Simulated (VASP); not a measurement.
Wanted: the native input for a VASP 6.6.1 run.

- Task: single point
- Functional: LDA
- Potentials or basis: VASP PAW LDA potentials, release 64 (Ti_sv, C)
- Cutoff: 600 eV
- k mesh: 8 × 8 × 8
- Occupations: fermi-dirac, width 0.15 eV
- Spin: no spin polarisation
- Dipole correction: no
- Further INCAR settings: ALGO = Normal; EDIFF = 1e-06; NBANDS = 68

The structure of Ti2C lies in POSCAR:

```
Ti2C
1.0
    0.0000000000      4.2356758323      4.2356758323
    4.2356758323      0.0000000000      4.2356758323
    4.2356758323      4.2356758323      0.0000000000
Ti C
8 4
Direct
    0.8593181863      0.3802272712      0.3802272712
    0.3802272712      0.3802272712      0.3802272712
    0.3802272712      0.3802272712      0.8593181863
    0.8697727288      0.3906818137      0.8697727288
    0.8697727288      0.8697727288      0.8697727288
    0.3906818137      0.8697727288      0.8697727288
    0.8697727288      0.8697727288      0.3906818137
    0.3802272712      0.8593181863      0.3802272712
    0.6250000000      0.6250000000      0.6250000000
    0.1250000000      0.6250000000      0.6250000000
    0.6250000000      0.6250000000      0.1250000000
    0.6250000000      0.1250000000      0.6250000000
```

The input as run:

INCAR

```
PREC = Accurate ; ENCUT = 600
EDIFF = 1E-6 ; ISMEAR = -1
SIGMA = 0.15 ; LREAL = False
LASPH = True ; NELM = 120
ALGO = Normal ; ISIF = 2
LWAVE = False ; LCHARG = False
GGA = CA ; NBANDS = 68
GGA_COMPAT = False
```

KPOINTS

```
Automatic mesh
0
Gamma
  8 8 8
```

Potentials or basis: VASP PAW LDA potentials, release 64 (Ti_sv, C).

The run is started by

```bash
$ cat potpaw_LDA.64/Ti_sv/POTCAR potpaw_LDA.64/C/POTCAR > POTCAR
$ mpirun -np 1 vasp_std > vasp.out
```

It gave:

```json
{"Pressure": "0.4 GPa", "Largest force": "0.053 eV/Å", "Band gap on the k mesh": "zero (bands 56 and 57 overlap by 0.51 eV)"}
```

It took 11 min on 1 thread of Oxide Virtual Turin-like Processor, with other jobs on the host, peak memory 0.38 GiB.
